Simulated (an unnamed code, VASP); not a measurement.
One calculation of Si12CO, two programs

```
Si C O
1.0
     7.73507    0.00000    0.00000
     0.00000    5.46952    0.00000
     0.00000    0.00000   21.72384
Si C O
12 1 1
Direct
  0.25000 0.00000 0.18413
  0.75000 0.00000 0.18413
  0.00000 0.25000 0.18413
  0.50000 0.25000 0.18413
  0.00000 0.50244 0.27104
  0.50000 0.50244 0.27104
  0.25000 0.74756 0.27104
  0.75000 0.74756 0.27104
  0.25000 0.00986 0.35555
  0.75000 0.00986 0.35555
  0.00000 0.24014 0.35555
  0.50000 0.24014 0.35555
  0.00000 0.00986 0.42229
  0.08658 0.18303 0.42229
```

Alike in both runs: task single point; functional PBE; k mesh 4 × 5 × 1; occupations gaussian, width 0.05 eV; no spin polarisation.

|  | VASP | unnamed code |
| --- | --- | --- |
| version | VASP 6.6.1 | unnamed code |
| potentials or method | VASP PAW PBE potentials, release 64 (Si, C, O) | scalar-relativistic, plane waves, PAW |
| plane-wave cutoff (eV) | 520 | 420 |
| valence electrons in the cell | 58 | 58 |

VASP gave:

| Property | Result |
| --- | --- |
| gap on the k mesh at the Fermi level (eV) | none |
| rms of the force components (eV/Å) | 3.127 |

Which values does the unnamed code return?

gap on the k mesh at the Fermi level (eV): none; rms of the force components (eV/Å): 2.967.

Atom by atom the forces differ by 0.187 eV/Å (rms over components). A gap of «none» marks a metal or a gap that the smearing closes. With one functional, cell and mesh, what is left measures potentials, basis and numerics.

Noted on VASP's run: the standard files for N, O and F lose accuracy on very short bonds.

Time and hardware:

|  | VASP | unnamed code |
| --- | --- | --- |
| wall time | not given | 20 s |
| run on | 1 core | 1 thread |
| processor | virtual AMD Turin | AMD EPYC 9R45 (Zen 5) |
| launch command | `mpirun -np 1 vasp_std > vasp.out` | `dft run input.yaml --threads 1 --pin off --max-ram 3072MiB --backend cpu --events-out ev --progress --plain --runs-dir out` |

Each run was timed once on a host shared with other jobs, which can slow it. A run may also have computed things that aren't shown. The unnamed code was a development build. These times show the scale of the cost.
